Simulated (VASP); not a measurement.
**TiO2: single point with HSE06**

TiO2:

```xyz
6
Lattice="3.3672 0.0000 0.0000 0.0000 3.3672 0.0000 0.0000 0.0000 5.2052" Properties=species:S:1:pos:R:3 pbc="T T T"
Ti    0.0000    0.0000    0.0000
Ti    1.6836    1.6836    2.6026
O     0.0000    1.6836    1.7560
O     0.0000    1.6836    4.3586
O     1.6836    0.0000    3.4492
O     1.6836    0.0000    0.8466
```

- Program: VASP 6.6.1
- Task: single point
- Functional: HSE06
- Potentials or basis: VASP PAW PBE potentials, release 64 (Ti_sv, O)
- Cutoff: 520 eV
- k mesh: 4 × 4 × 4
- Occupations: gaussian, width 0.01 eV
- Spin: no spin polarisation

```yaml
Pressure: -2.2 GPa
Largest_force: 0.110 eV/Å
Band_gap_on_the_k_mesh: 4.04 eV (least direct gap 4.08 eV)
```

Forces on the atoms (eV/Å):
```
Ti   0.000  0.000  0.000
Ti   0.000  0.000  0.000
O    0.000  0.000  0.110
O    0.000  0.000  0.110
O    0.000  0.000 -0.110
O    0.000  0.000 -0.110
```

Stress tensor (GPa, compression positive):
```
-2.52  0.00  0.00
 0.00 -2.52  0.00
 0.00  0.00 -1.42
```

Levels at points of the mesh, in eV from the valence-band top:
```
           k point  band 20  band 21  band 22  band 23  band 24  band 25  band 26  band 27  band 28  band 29
(0.00, 0.00, 0.00)    -2.35    -2.14    -0.48    -0.04    -0.04     4.04     4.56     5.04     6.45     6.71
(0.50, 0.00, 0.00)    -2.43    -1.47    -1.47    -0.37    -0.37     4.45     4.45     5.43     5.43     5.48
(0.50, 0.50, 0.00)    -1.65    -1.18    -1.18    -0.64    -0.64     4.40     4.40     4.94     4.94     5.45
(0.00, 0.00, 0.50)    -2.83    -1.76    -1.76     0.00     0.00     4.29     4.29     5.61     5.61     7.18
(0.50, 0.00, 0.50)    -2.09    -2.03    -2.03    -0.75    -0.75     4.34     4.34     5.07     5.07     5.43
(0.50, 0.50, 0.50)    -2.26    -2.26    -2.26    -0.32    -0.32     4.74     4.74     5.26     5.26     5.26
```

It took 14 min on 2 MPI ranks on AMD EPYC 9R45 96-Core Processor (Zen 5), on a shared host, peak memory 0.27 GiB a rank.

Caveat: the k points lie up to 0.47 Å⁻¹ apart; the PAW data sets were made with another functional, which shifts forces and pressure a little. A k mesh can miss the band edges.
